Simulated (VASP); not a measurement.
# Fe (Fmmm) in VASP: a series of runs, part 2 of 2

VASP 6.6.1. The steps go on from the part before.

## Step 3: Single point, PBEsol, collinear spin, ferromagnetic start

File INCAR:

```
ALGO = Normal ; EDIFF = 1E-6
ENCUT = 520 ; GGA = PS
ISIF = 2 ; ISMEAR = -1
ISPIN = 2 ; LASPH = True
LCHARG = False ; LMAXMIX = 4
LORBIT = 11 ; LREAL = False
LWAVE = False ; MAGMOM = 3
NBANDS = 14 ; NELM = 150
PREC = Accurate ; SIGMA = 0.05
```

File KPOINTS:

```
k-points
0
Gamma
  13 13 13
```

File POSCAR:

```
Fe
1.0
    0.0000000000      1.9417396906      1.9651051623
    1.4984397099      0.0000000000      1.9651051623
    1.4984397099      1.9417396906      0.0000000000
Fe
1
Direct
    0.0000000000      0.0000000000      0.0000000000
```

Potentials or basis: VASP PAW PBE potentials, release 64 (Fe).

The run is started by

```sh
cat potpaw_PBE.64/Fe/POTCAR > POTCAR
mpirun -np 1 vasp_std > vasp.out
```

OUTCAR:

```text
EDIFF = 1E-6
   ENCUT = 520
   GGA = PS
   ISIF = 2
   ISMEAR = -1
   ISPIN = 2
   LASPH = True
   LORBIT = 11
   LREAL = False
   NELM = 150
   PREC = Accurate

 ion  position               nearest neighbor table
   1  0.000  0.000  0.000-

  LATTYP: Found a face centered orthorhombic cell.
 ALAT       =     2.9968794198
 B/A-ratio  =     1.2958410524
 C/A-ratio  =     1.3114342535

  Lattice vectors:

[... 1025 lines left out ...]
  --------------------------------------------------------------------------------------
  -------------------------------------------------------------------------------------
  Total       -1.0972823     -0.5061027     -0.6066291      0.0000000      0.0000000      0.0000000
  in kB     -153.7385817    -70.9092917    -84.9939025      0.0000000      0.0000000      0.0000000
  external PRESSURE =    -103.2139253 kB  Pullay stress =       0.0000000 kB

 VOLUME and BASIS-vectors are now :
 -----------------------------------------------------------------------------
  energy-cutoff  :      520.00
  volume of cell :       11.44
      direct lattice vectors                 reciprocal lattice vectors
     0.000000000  1.941739691  1.965105162    -0.333680426  0.257501045  0.254439309
     1.498439710  0.000000000  1.965105162     0.333680426 -0.257501045  0.254439309
     1.498439710  1.941739691  0.000000000     0.333680426  0.257501045 -0.254439309

 POSITION                                       TOTAL-FORCE (eV/Angst)
 -----------------------------------------------------------------------------------
      0.00000      0.00000      0.00000        -0.000000      0.000000      0.000000
 -----------------------------------------------------------------------------------
    total drift:                                0.000000     -0.000000     -0.000000

  FREE ENERGIE OF THE ION-ELECTRON SYSTEM (eV)
  ---------------------------------------------------
  free  energy   TOTEN  =        -8.8807231443 eV

  energy  without entropy=       -8.8711452033  energy(sigma->0) =       -8.87593417

 total charge

# of ion       s       p       d       tot
------------------------------------------
    1        0.487   0.538   6.234   7.260

 magnetization (x)

# of ion       s       p       d       tot
------------------------------------------
    1       -0.014  -0.049   2.254   2.190
```

stdout:

```text
POSCAR found type information on POSCAR Fe
 POSCAR found :  1 types and       1 ions
 scaLAPACK will be used
 -----------------------------------------------------------------------------
|                                                                             |
|                                                                             |
|     You enforced a specific xc type in the INCAR file but a different       |
|     I HOPE YOU KNOW WHAT YOU ARE DOING!                                     |
|                                                                             |
 -----------------------------------------------------------------------------

 LDA part: xc-table for (Slater+PW92), standard interpolation
 POSCAR, INCAR and KPOINTS ok, starting setup
 FFT: planning ... GRIDC
 FFT: planning ... GRID_SOFT
 FFT: planning ... GRID
 WAVECAR not read
 entering main loop
```

It took 30 s on 1 thread of Intel Xeon 6975P-C (Granite Rapids), shared host; peak memory 0.2 GiB.

Results:

| Quantity | Value |
| --- | --- |
| Free energy | -8.8807 eV |
| Pressure | -10.3 GPa |
| Net moment | 2.20 μB per cell |
| Site moments | Fe +2.19 μB |
| Valence electrons inside the program's atomic spheres | Fe 7.26 |

Caveat: the PAW data sets were made with another functional, which shifts forces and pressure a little.

## Step 4: Single point, PBE

File INCAR:

```
SYSTEM = Fe
  ALGO = Normal
  EDIFF = 1E-7
  ENCUT = 520
  GGA = PE
  ISIF = 2
  ISMEAR = -1
  LASPH = .True.
  LCHARG = .False.
  LREAL = .False.
  LWAVE = .False.
  NBANDS = 10
  NELM = 60
  PREC = Accurate
  SIGMA = 0.05
```

File KPOINTS:

```
k-points
0
Gamma
  13 13 13
  0 0 0
```

POSCAR is that of step 3.

Potentials or basis: VASP PAW PBE potentials, release 64 (Fe).

The run is started by

```sh
cat potpaw_PBE.64/Fe/POTCAR > POTCAR
mpirun -np 1 vasp_std > vasp.out
```

OUTCAR:

```text
SYSTEM = Fe
   EDIFF = 1E-7
   ENCUT = 520
   GGA = PE
   ISIF = 2
   ISMEAR = -1
   LASPH = .True.
   LREAL = .False.
   NELM = 60
   PREC = Accurate

 ion  position               nearest neighbor table
   1  0.000  0.000  0.000-

  LATTYP: Found a face centered orthorhombic cell.
 ALAT       =     2.9968794198
 B/A-ratio  =     1.2958410524
 C/A-ratio  =     1.3114342535

  Lattice vectors:

 A1 = (   0.0000000000,   1.9417396906,   1.9651051623)
 A2 = (   1.4984397099,   0.0000000000,   1.9651051623)
 A3 = (   1.4984397099,   1.9417396906,   0.0000000000)

[... 482 lines left out ...]
      3       3.9551      2.00000
      4       5.4199      1.99867
      5       6.2175      0.00035
      6       7.6998      0.00000
      7      15.8637      0.00000
      8      21.5480      0.00000
      9      26.2010      0.00000
     10      31.7135      0.00000

 [... further k-points ...]
[... 5 lines left out ...]
  --------------------------------------------------------------------------------------
  -------------------------------------------------------------------------------------
  Total       -0.3731003     -1.8522571     -2.0260122      0.0000000      0.0000000      0.0000000
  in kB      -52.2745213   -259.5169841   -283.8615433      0.0000000      0.0000000      0.0000000
  external PRESSURE =    -198.5510162 kB  Pullay stress =       0.0000000 kB

 VOLUME and BASIS-vectors are now :
 -----------------------------------------------------------------------------
  energy-cutoff  :      520.00
  volume of cell :       11.44
      direct lattice vectors                 reciprocal lattice vectors
     0.000000000  1.941739691  1.965105162    -0.333680426  0.257501045  0.254439309
     1.498439710  0.000000000  1.965105162     0.333680426 -0.257501045  0.254439309
     1.498439710  1.941739691  0.000000000     0.333680426  0.257501045 -0.254439309

 POSITION                                       TOTAL-FORCE (eV/Angst)
 -----------------------------------------------------------------------------------
      0.00000      0.00000      0.00000         0.000000      0.000000      0.000000
 -----------------------------------------------------------------------------------
    total drift:                                0.000000     -0.000000      0.000000

  FREE ENERGIE OF THE ION-ELECTRON SYSTEM (eV)
  ---------------------------------------------------
  free  energy   TOTEN  =        -7.7591761167 eV

  energy  without entropy=       -7.7318888761  energy(sigma->0) =       -7.74553250
```

stdout:

```text
POSCAR found type information on POSCAR Fe
 POSCAR found :  1 types and       1 ions
 scaLAPACK will be used
 LDA part: xc-table for (Slater+PW92), standard interpolation
 POSCAR, INCAR and KPOINTS ok, starting setup
 FFT: planning ... GRIDC
 FFT: planning ... GRID_SOFT
 FFT: planning ... GRID
 WAVECAR not read
 entering main loop
```

Wall time 67 s (1 thread of AMD EPYC 7R43 (Zen 3), shared host); peak memory 0.12 GiB.

What came out:

- Free energy: -7.7592 eV
- Pressure: -19.9 GPa
- Band gap on the k mesh: zero (band 4 reaches 6.62 eV, above the bottom of band 5 at 4.92 eV)

Stress tensor (GPa, compression positive):
```
 -5.23   0.00   0.00
  0.00 -25.95   0.00
  0.00   0.00 -28.39
```

Levels at points of the mesh, in eV from the Fermi level:
```
           k point  band 2  band 3  band 4  band 5  band 6  band 7
(0.00, 0.00, 0.00)   -1.75   -1.63   -1.24   -0.31    0.17   23.73
```

Caveat: the run has no spin polarisation.

## Step 5: Overview

```csv
level,potentials or basis,spin,gap on the mesh (eV),pressure (GPa),moment (μB)
LDA,"VASP PAW LDA potentials, release 64 (Fe)","collinear, ferromagnetic start",none,-19.5,2.11
PBEsol,"VASP PAW PBE potentials, release 64 (Fe)","collinear, ferromagnetic start",none,-10.3,2.20
PBE,"VASP PAW PBE potentials, release 64 (Fe)",off,none,-19.9,-
```

Alike in all rows: task single point; cell as given; k mesh 13 × 13 × 13; cutoff (eV) 520; smearing fermi-dirac 0.05 eV.

Caveats: the PAW data sets were made with another functional, which shifts forces and pressure a little (some runs).

Total energies depend on the potentials used, so only differences within one code and one set of settings carry meaning.
